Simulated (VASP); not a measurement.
Write the native input for VASP 6.6.1 that does the following.

- Task: single point
- Functional: PBE
- Potentials or basis: VASP PAW PBE potentials, release 64 (Co)
- Cutoff: 520 eV
- k mesh: 14 × 14 × 8
- Occupations: gaussian, width 0.2 eV
- Spin: collinear spin, ferromagnetic start
- Starting moments: [1.69, 1.69] μB
- Dipole correction: no
- Further INCAR settings: ALGO = Normal; EDIFF = 1e-06; NBANDS = 20

The structure of Co lies in POSCAR:

```
Co
1.0
    2.4935221926      0.0000000000      0.0000000000
   -1.2467610963      2.1594535637      0.0000000000
    0.0000000000      0.0000000000      4.0277844638
Co
2
Direct
    0.3333333333      0.6666666667      0.2500000000
    0.6666666667      0.3333333333      0.7500000000
```

The input as run:

INCAR

```
SYSTEM = Co
PREC = Accurate
ENCUT = 520
EDIFF = 1E-6
ISMEAR = 0
SIGMA = 0.2
LREAL = .False.
LASPH = .True.
NELM = 150
ALGO = Normal
ISIF = 2
LWAVE = .False.
LCHARG = .False.
ISPIN = 2
MAGMOM = 1.69 1.69
LORBIT = 11
LMAXMIX = 4
GGA = PE
NBANDS = 20
```

KPOINTS

```
Automatic mesh
0
Gamma
  14 14 8
  0 0 0
```

Potentials or basis: VASP PAW PBE potentials, release 64 (Co).

Run with:

```sh
$ cat potpaw_PBE.64/Co/POTCAR > POTCAR
$ mpirun -np 1 vasp_std > vasp.out
```

It gave:

```yaml
Pressure: -0.6 GPa
Net_moment: 3.17 μB per cell
Site_moments: Co +1.61 μB
Valence_electrons_inside_the_program's_atomic_spheres: Co 8.27
```

Wall time 40 s on 1 thread of Intel(R) Xeon(R) 6975P-C (Granite Rapids), on a shared host, peak memory 0.19 GiB.
